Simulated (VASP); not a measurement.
A run of VASP 6.6.1:

Contents of INCAR:

```
SYSTEM = Ga
PREC = Accurate ; ENCUT = 520
EDIFF = 1E-6 ; ISMEAR = 0
SIGMA = 0.15 ; LREAL = .FALSE.
LASPH = .TRUE. ; NELM = 60
ALGO = Fast ; ISIF = 2
LWAVE = .FALSE. ; LCHARG = .FALSE.
GGA = PS ; NBANDS = 12
```

File KPOINTS:

```
Automatic mesh
0
G
  24 24 24
  0 0 0
```

The input POSCAR:

```
Ga
1.0
   -1.4040000000      1.4040000000      2.2067100000
    1.4040000000     -1.4040000000      2.2067100000
    1.4040000000      1.4040000000     -2.2067100000
Ga
1
Direct
    0.0000000000      0.0000000000      0.0000000000
```

Potentials or basis: VASP PAW PBE potentials, release 64 (Ga_d).

The run is started by

```sh
$ cat potpaw_PBE.64/Ga_d/POTCAR > POTCAR
$ mpirun -np 1 vasp_std > vasp.out
```

Hardware: 1 thread of Intel(R) Xeon(R) Platinum 8259CL CPU @ 2.50GHz (Skylake/Cascade Lake), on a shared host.

Task: How long does it take, and how much memory?

Result: Run time: 2.2 min on 1 thread of Intel(R) Xeon(R) Platinum 8259CL CPU @ 2.50GHz (Skylake/Cascade Lake), on a shared host, peak memory 0.32 GiB. Counts: scf iterations 11, k points 1063.
